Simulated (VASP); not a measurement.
# As in VASP: single point with PBEsol

Aim: the single point of As with PBEsol.

All numbers are computed with VASP 6.6.1; they aren't measurements. Logs are shortened: lines on timing, memory, paths and dates and some standing lists are left out, and cuts for length are marked.

## Step 1: The cell of the first run

The cell holds a sheet with vacuum, 2 atoms: a = 3.544 Å, b = 3.544 Å, c = 26.600 Å, α = 90.00°, β = 90.00°, γ = 120.00°.

## Step 2: Single point, PBEsol

Contents of INCAR:

```
SYSTEM = As
PREC     = Accurate       ! precision mode
ENCUT    = 400            ! plane-wave cutoff, eV
EDIFF    = 1E-6           ! SCF threshold, eV
ISMEAR   = 0              ! smearing method
SIGMA    = 0.03           ! smearing width, eV
LREAL    = .False.        ! projectors in reciprocal space
LASPH    = .True.         ! aspherical terms in the spheres
NELM     = 120            ! most SCF steps
ALGO     = Normal         ! electronic algorithm
ISIF     = 2              ! what is computed and relaxed
LWAVE    = .False.        ! write WAVECAR
LCHARG   = .False.        ! write CHGCAR
LDIPOL   = .True.       
IDIPOL   = 3            
DIPOL    = 0.5 0.5 0.289
GGA      = PS             ! functional
NBANDS   = 12             ! bands
GGA_COMPAT= .False.      
NELMDL   = -8
```

Contents of KPOINTS:

```
regular mesh
0
Gamma
  12 12 1
  0 0 0
```

Contents of POSCAR:

```
As
1.0
    3.5441019911      0.0000000000      0.0000000000
   -1.7720509955      3.0692823579      0.0000000000
    0.0000000000      0.0000000000     26.6000000028
As
2
Direct
    0.3333333333      0.6666666667      0.2633536692
    0.6666666667      0.3333333333      0.3155936991
```

Potentials or basis: VASP PAW PBE potentials, release 64 (As).

The run is started by

```
$ cat potpaw_PBE.64/As/POTCAR > POTCAR
$ mpirun -np 1 vasp_std > vasp.out
```

OUTCAR:

```text
SYSTEM = As
   PREC = Accurate
   ENCUT = 400
   EDIFF = 1E-6
   ISMEAR = 0
   LREAL = .False.
   LASPH = .True.
   NELM = 120
   ISIF = 2
   GGA = PS
   NELMDL = -8

 ion  position               nearest neighbor table
   1  0.333  0.667  0.263-   2 2.47   2 2.47   2 2.47
   2  0.667  0.333  0.316-   1 2.47   1 2.47   1 2.47

  LATTYP: Found a hexagonal cell.
 ALAT       =     3.5441019911
 C/A-ratio  =     7.5054273465

  Lattice vectors:

 A1 = (   3.5441019911,   0.0000000000,   0.0000000000)
 A2 = (  -1.7720509955,   3.0692823579,   0.0000000000)
 A3 = (   0.0000000000,   0.0000000000,  26.6000000028)

Analysis of symmetry for initial positions (statically):
=====================================================================
 Subroutine PRICEL returns:
 Original cell was already a primitive cell.

 Routine SETGRP: Setting up the symmetry group for a
 hexagonal supercell.

 Subroutine GETGRP returns: Found 12 space group operations
 (whereof  6 operations were pure point group operations)
 out of a pool of 24 trial point group operations.

The static configuration has the point symmetry C_3v.
 The point group associated with its full space group is D_3d.

Analysis of symmetry for dynamics (positions and initial velocities):
=====================================================================
 Subroutine PRICEL returns:
 Original cell was already a primitive cell.

 Routine SETGRP: Setting up the symmetry group for a
 hexagonal supercell.

 Subroutine GETGRP returns: Found 12 space group operations
 (whereof  6 operations were pure point group operations)
 out of a pool of 24 trial point group operations.

The dynamic configuration has the point symmetry C_3v.
 The point group associated with its full space group is D_3d.

 Subroutine INISYM returns: Found 12 space group operations
 (whereof  6 operations are pure point group operations),
 and found     1 'primitive' translations

----------------------------------------------------------------------------------------

                                     Primitive cell

  volume of cell :     289.3508

  direct lattice vectors                    reciprocal lattice vectors
     3.544101991  0.000000000  0.000000000     0.282158923  0.162904530  0.000000000
    -1.772050995  3.069282358  0.000000000     0.000000000  0.325809060  0.000000000
     0.000000000  0.000000000 26.600000003     0.000000000  0.000000000  0.037593985

  length of vectors
     3.544101991  3.544101991 26.600000003     0.325809060  0.325809060  0.037593985

  position of ions in fractional coordinates (direct lattice)
     0.333333333  0.666666667  0.263353669
     0.666666667  0.333333333  0.315593699

  ion indices of the primitive-cell ions
   primitive index   ion index
                 1           1
                 2           2

----------------------------------------------------------------------------------------

 KPOINTS: regular mesh

Automatic generation of k-mesh.
 Grid dimensions read from file:
 generate k-points for:   12   12    1

 Generating k-lattice:

  Cartesian coordinates                     Fractional coordinates (reciprocal lattice)
     0.023513244  0.013575378  0.000000000     0.083333333  0.000000000  0.000000000
     0.000000000  0.027150755  0.000000000     0.000000000  0.083333333  0.000000000
     0.000000000  0.000000000  0.037593985     0.000000000  0.000000000  1.000000000

  Length of vectors
     0.027150755  0.027150755  0.037593985

  Shift w.r.t. Gamma in fractional coordinates (k-lattice)
     0.000000000  0.000000000  0.000000000

 Subroutine IBZKPT returns following result:
 ===========================================

 Found     19 irreducible k-points:

 Following reciprocal coordinates:
            Coordinates               Weight
  0.000000  0.000000  0.000000      1.000000
  0.083333  0.000000  0.000000      6.000000
  0.166667  0.000000  0.000000      6.000000
  0.250000 -0.000000  0.000000      6.000000
  0.333333 -0.000000  0.000000      6.000000
  0.416667  0.000000  0.000000      6.000000
[... 11 lines left out ...]
  0.333333  0.250000  0.000000     12.000000
  0.333333  0.333333  0.000000      2.000000
   k-points           NKPTS =     19   k-points in BZ     NKDIM =     19   number of bands    NBANDS=     12
   number of dos      NEDOS =    301   number of ions     NIONS =      2
   total plane-waves  NPLWV = 103680
   dimension x,y,z NGX =    24 NGY =   24 NGZ =  180
   dimension x,y,z NGXF=    48 NGYF=   48 NGZF=  360
   ions per type =               2
   NGX,Y,Z   is equivalent  to a cutoff of  11.26, 11.26, 11.25 a.u.
   NGXF,Y,Z  is equivalent  to a cutoff of  22.52, 22.52, 22.50 a.u.
 SYSTEM =  As
   PREC   = accura    normal or accurate (medium, high low for compatibility)
   ISTART =      0    job   : 0-new  1-cont  2-samecut
   ICHARG =      2    charge: 1-file 2-atom 10-const
   ISPIN  =      1    spin polarized calculation?
   LNONCOLLINEAR =      F non collinear calculations
   LSORBIT =      F    spin-orbit coupling
   LASPH  =      T    aspherical Exc in radial PAW
   ENCUT  =  400.0 eV  29.40 Ry    5.42 a.u.   5.78  5.78 43.38*2*pi/ulx,y,z
   NELM   =    120;   NELMIN=  2; NELMDL= -8     # of ELM steps
   EDIFF  = 0.1E-05   stopping-criterion for ELM
   LREAL  =      F    real-space projection
   EDIFFG = 0.1E-04   stopping-criterion for IOM
   NSW    =      0    number of steps for IOM
   IBRION =     -1    ionic relax: 0-MD 1-quasi-New 2-CG
   NFREE  =      0    steps in history (QN), initial steepest desc. (CG)
   ISIF   =      2    stress and relaxation
   ISYM   =      2    0-nonsym 1-usesym 2-fastsym
   POTIM  = 0.5000    time-step for ionic-motion
   TEBEG  =    0.0;   TEEND  =   0.0 temperature during run
   PSTRESS=    0.0 pullay stress
   NELECT =      10.0000    total number of electrons
   NUPDOWN=      -1.0000    fix difference up-down
   EMIN   =  10.00;   EMAX   =-10.00  energy-range for DOS
   EFERMI =   0.00;   METHOD = LEGACY
   ISMEAR =     0;   SIGMA  =   0.03  broadening in eV -4-tet -1-fermi 0-gaus
   EFERMI_NEDOS =   21; number of points for ismear=-14 and -15
   IALGO  =     38    algorithm
   IMIX   =      4    mixing-type and parameters
     AMIX     =   0.40;   BMIX     =  1.00
     AMIX_MAG =   1.60;   BMIX_MAG =  1.00
  volume/ion in A,a.u.               =     144.68       976.32
  Fermi-wavevector in a.u.,A,eV,Ry     =   0.533253  1.007702  3.868935  0.284359
  Thomas-Fermi vector in A             =   1.557114
   LORBIT       =      0    0 simple, 1 ext, 2 COOP (PROOUT), +10 PAW based schemes
   GGA     = PS    functional components
   LHFCALC =     F    Hartree Fock is set to
   AEXX    =    0.0000 exact exchange contribution
   IVDW    =     0    specifies the selected vdW correction
   LEPSILON=     F    determine dielectric tensor
   LRPA    =     F    only Hartree local field effects (RPA)
 non-spin polarized calculation
 Gauss-broadening in eV      SIGMA  =   0.03
  energy-cutoff  :      400.00
  volume of cell :      289.35
 maximum number of plane-waves:      5284
 NGX is ok and might be reduce to    24

 dipolmoment           0.000000      0.000000     -0.000005 electrons x Angstroem

 number of electron      10.0000002 magnetization

 dipolmoment           0.000000      0.000000      0.000001 electrons x Angstroem

 Free energy of the ion-electron system (eV)
  ---------------------------------------------------
  ext. energy  EPLUGINS =         0.00000000
  ---------------------------------------------------
  free energy    TOTEN  =       -10.01100529 eV

  energy without entropy =      -10.01100529  energy(sigma->0) =      -10.01100529

 E-fermi :  -3.6784     XC(G=0):  -1.9978

 val. band max:       -3.8724498182   @ k =   0.0000   0.0000   0.0000
 cond. band min:      -2.3868265561   @ k =   0.3333  -0.0000   0.0000
 fundamental gap:      1.4856232621
 Fermi energy:        -3.6783786808

 k-point     1 :       0.0000    0.0000    0.0000
  band No.  band energies     occupation
      1     -17.7549      2.00000
      2     -11.1996      2.00000
      3      -4.6148      2.00000
      4      -3.8725      2.00000
      5      -3.8724      2.00000
      6      -1.7942      0.00000
      7      -0.3207      0.00000
      8      -0.3207      0.00000
      9       0.9775      0.00000
     10       1.2387      0.00000
     11       1.6288      0.00000
     12       1.9119      0.00000

 k-point     2 :       0.0833    0.0000    0.0000
  band No.  band energies     occupation
      1     -17.6578      2.00000
      2     -11.1749      2.00000
      3      -4.8238      2.00000
      4      -4.5621      2.00000
      5      -4.0967      2.00000
      6      -1.1887      0.00000
      7      -0.4092      0.00000
      8      -0.0920      0.00000
      9       1.1184      0.00000
     10       1.3508      0.00000
     11       1.7389      0.00000
     12       2.0266      0.00000

 k-point     3 :       0.1667    0.0000    0.0000
  band No.  band energies     occupation
      1     -17.3693      2.00000
      2     -11.1497      2.00000
      3      -6.2465      2.00000
      4      -4.5887      2.00000
      5      -4.4403      2.00000
      6      -1.6320      0.00000
      7       0.3472      0.00000
      8       0.3485      0.00000
      9       1.4655      0.00000
     10       1.7023      0.00000
     11       2.0663      0.00000
     12       2.3579      0.00000
[... 211 lines left out ...]
 k-point    18 :       0.3333    0.2500    0.0000
  band No.  band energies     occupation
      1     -14.6603      2.00000
      2     -13.3713      2.00000
      3      -8.3166      2.00000
      4      -6.5203      2.00000
      5      -5.5552      2.00000
      6      -1.8050      0.00000
      7       0.1830      0.00000
      8       0.8517      0.00000
      9       3.8583      0.00000
     10       4.4869      0.00000
     11       4.8198      0.00000
     12       5.3122      0.00000

 k-point    19 :       0.3333    0.3333    0.0000
  band No.  band energies     occupation
      1     -13.9961      2.00000
      2     -13.9961      2.00000
      3      -8.5700      2.00000
      4      -6.0120      2.00000
      5      -6.0120      2.00000
      6      -2.0740      0.00000
      7       0.7017      0.00000
      8       0.7017      0.00000
      9       4.1785      0.00000
     10       5.1837      0.00000
     11       5.1838      0.00000
     12       5.8808      0.00000

------------------------ aborting loop because EDIFF is reached ----------------------------------------

 vacuum level on the upper side and lower side of the slab       (xc-potential included)        -0.007        -0.007

  FORCE on cell =-STRESS in cart. coord.  units (eV):
  Direction    XX          YY          ZZ          XY          YZ          ZX
  --------------------------------------------------------------------------------------
  -------------------------------------------------------------------------------------
  Total        0.1084847      0.1084847      0.1509916      0.0000000     -0.0000000      0.0000000
  in kB        0.6006958      0.6006958      0.8360626      0.0000000     -0.0000000      0.0000000
  external PRESSURE =       0.6791514 kB  Pullay stress =       0.0000000 kB

 VOLUME and BASIS-vectors are now :
 -----------------------------------------------------------------------------
  energy-cutoff  :      400.00
  volume of cell :      289.35
      direct lattice vectors                 reciprocal lattice vectors
     3.544101991  0.000000000  0.000000000     0.282158923  0.162904530  0.000000000
    -1.772050995  3.069282358  0.000000000     0.000000000  0.325809060  0.000000000
     0.000000000  0.000000000 26.600000003     0.000000000  0.000000000  0.037593985

 POSITION                                       TOTAL-FORCE (eV/Angst)
 -----------------------------------------------------------------------------------
     -0.00000      2.04619      7.00521        -0.000000      0.000000     -0.114407
      1.77205      1.02309      8.39479         0.000000      0.000000      0.114407
 -----------------------------------------------------------------------------------
    total drift:                               -0.000000     -0.000000      0.000011

  FREE ENERGIE OF THE ION-ELECTRON SYSTEM (eV)
  ---------------------------------------------------
  free  energy   TOTEN  =       -10.0110052906 eV

  energy  without entropy=      -10.0110052906  energy(sigma->0) =      -10.01100529

 vacuum level on the upper side and lower side of the slab         1.445         1.445
```

It took 58 s on 1 thread of Intel Xeon 8481C, shared host; peak memory 0.3 GiB.

What came out:

```
Free energy            : -10.0110 eV
Largest force          : 0.114 eV/Å
Band gap on the k mesh : 1.49 eV (least direct gap 2.08 eV)
```

Forces in eV/Å, atoms in the order of the input:
```
As   0.000  0.000 -0.114
As   0.000  0.000  0.114
```

Caveat: the PAW data sets were made with another functional, which shifts forces and pressure a little.
